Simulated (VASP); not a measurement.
Input of a VASP 6.6.1 run:

INCAR

```
SYSTEM = Si
ALGO     = Normal         ! electronic algorithm
EDIFF    = 1E-6           ! SCF threshold, eV
ENCUT    = 500            ! plane-wave cutoff, eV
GGA      = PE             ! functional
GGA_COMPAT= .False.      
ISIF     = 2              ! what is computed and relaxed
ISMEAR   = 0              ! smearing method
LASPH    = .True.         ! aspherical terms in the spheres
LCHARG   = .False.        ! write CHGCAR
LREAL    = .False.        ! projectors in reciprocal space
LWAVE    = .False.        ! write WAVECAR
NBANDS   = 11             ! bands
NELM     = 120            ! most SCF steps
PREC     = Accurate       ! precision mode
SIGMA    = 0.01           ! smearing width, eV
```

KPOINTS

```
k-points
0
Gamma
  12 12 12
  0 0 0
```

The input POSCAR:

```
Si
1.0
    0.0000000000      2.7350874632      2.7350874632
    2.7350874632      0.0000000000      2.7350874632
    2.7350874632      2.7350874632      0.0000000000
Si
2
Direct
    0.7500000000      0.7500000000      0.7500000000
    0.5000000000      0.5000000000      0.5000000000
```

Potentials or basis: VASP PAW PBE potentials, release 64 (Si).

Launch:

```sh
$ cat potpaw_PBE.64/Si/POTCAR > POTCAR
$ mpirun -np 1 vasp_std > vasp.out
```

Question: Predict the pressure.

Answer: -0.1 GPa.

Question: Predict the band gap on the k mesh.

Answer: 0.61 eV (least direct gap 2.56 eV).

A k mesh can miss the band edges.

Cost: the PBE single point behind this (2 atoms in its input) took 17 s of wall time on one MPI rank of Intel Xeon 8481C. The host was shared with other jobs, which can slow a run.
